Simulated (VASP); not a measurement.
Write the native input for VASP 6.6.1 that does the following.

```
Task                   : single point
Functional             : PBE
Potentials or basis    : VASP PAW PBE potentials, release 64 (Al, Ru_pv, H)
Cutoff                 : 520 eV
k mesh                 : 2 × 2 × 2
Occupations            : methfessel-paxton, width 0.1 eV
Spin                   : no spin polarisation
Dipole correction      : no
Further INCAR settings : LREAL = Auto; ALGO = Normal; EDIFF = 1e-06; NBANDS = 158
```

The structure of Al16HRu16 (a cell with a defect) lies in POSCAR:

```
Al16HRu16
1.0
    0.0000000000      6.0068828200      6.0068828200
    6.0068828200      0.0000000000      6.0068828200
    6.0068828200      6.0068828200      0.0000000000
Al Ru H
16 16 1
Direct
   -0.0001811179      0.0009502665     -0.0011022312
    0.2478182349      0.2533417080      0.2492787087
   -0.0032656878      0.0022536424      0.5003826635
    0.2491272797      0.2502517798      0.7496112169
    0.0022677900      0.5005995378     -0.0008957649
    0.2493127544      0.7505684388      0.2492893521
   -0.0003335699      0.4989577258      0.5009031041
    0.2493149127      0.7479676751      0.7520467637
    0.4994975203      0.0007680876     -0.0009045255
    0.7494663860      0.2478124487      0.2518970110
    0.5021103729      0.0007565313      0.4992605797
    0.7511171416      0.2504000116      0.7494585380
    0.4995031759      0.4994819880     -0.0023922770
    0.7622755082      0.7544676938      0.2453992523
    0.4956053659      0.4877977708      0.5120554774
    0.7505907936      0.7505732978      0.7465081306
    0.1242326773      0.1258291556      0.1244328909
    0.3745513971      0.3755224066      0.3741269354
    0.1268858679      0.1231993758      0.6236025924
    0.3749698663      0.3729015995      0.8770242401
    0.1272456461      0.6250389253      0.1247513135
    0.3691143965      0.8809667296      0.3780846467
    0.1243442305      0.6257349909      0.6243349774
    0.3746426891      0.8754296319      0.8740261442
    0.6243344650      0.1257269291      0.1243473735
    0.8729721691      0.3771007069      0.3742670858
    0.6250358414      0.1228280047      0.6269641449
    0.8738289078      0.3762500646      0.8766674366
    0.6283033004      0.6217769011      0.1188870078
    0.8771800696      0.8751142159      0.3748128016
    0.6244780152      0.6255888537      0.6227650749
    0.8745424870      0.8755077744      0.8741384294
    0.5508610248      0.6992192263      0.3006294063
```

The input as run:

INCAR

```
SYSTEM = Al16HRu16
PREC = Accurate
ENCUT = 520
EDIFF = 1E-6
ISMEAR = 1
SIGMA = 0.1
LREAL = Auto
LASPH = .TRUE.
NELM = 60
ALGO = Normal
ISIF = 2
LWAVE = .FALSE.
LCHARG = .TRUE.
GGA = PE
LELF = .TRUE.
LVHAR = .TRUE.
NBANDS = 158
LUSENCCL = .FALSE.
```

KPOINTS

```
regular mesh
0
G
  2 2 2
  0 0 0
```

Potentials or basis: VASP PAW PBE potentials, release 64 (Al, Ru_pv, H).

Launch:

```bash
$ cat potpaw_PBE.64/Al/POTCAR potpaw_PBE.64/Ru_pv/POTCAR potpaw_PBE.64/H/POTCAR > POTCAR
$ mpirun -np 1 vasp_std > vasp.out
```

Results of the run:

The pressure is 1.2 GPa and the largest force is 0.014 eV/Å. The band gap on the k mesh is zero (an odd number of electrons rules out a gap without spin polarisation).

Caveat: the k points lie up to 0.45 Å⁻¹ apart, too coarse for converged energies and pressures of a metal.

Wall time 4.3 min on 1 × NVIDIA H100 80GB with 1 thread of AMD EPYC 7R13 Processor (Zen 3), on a shared host, peak memory 1.7 GiB.
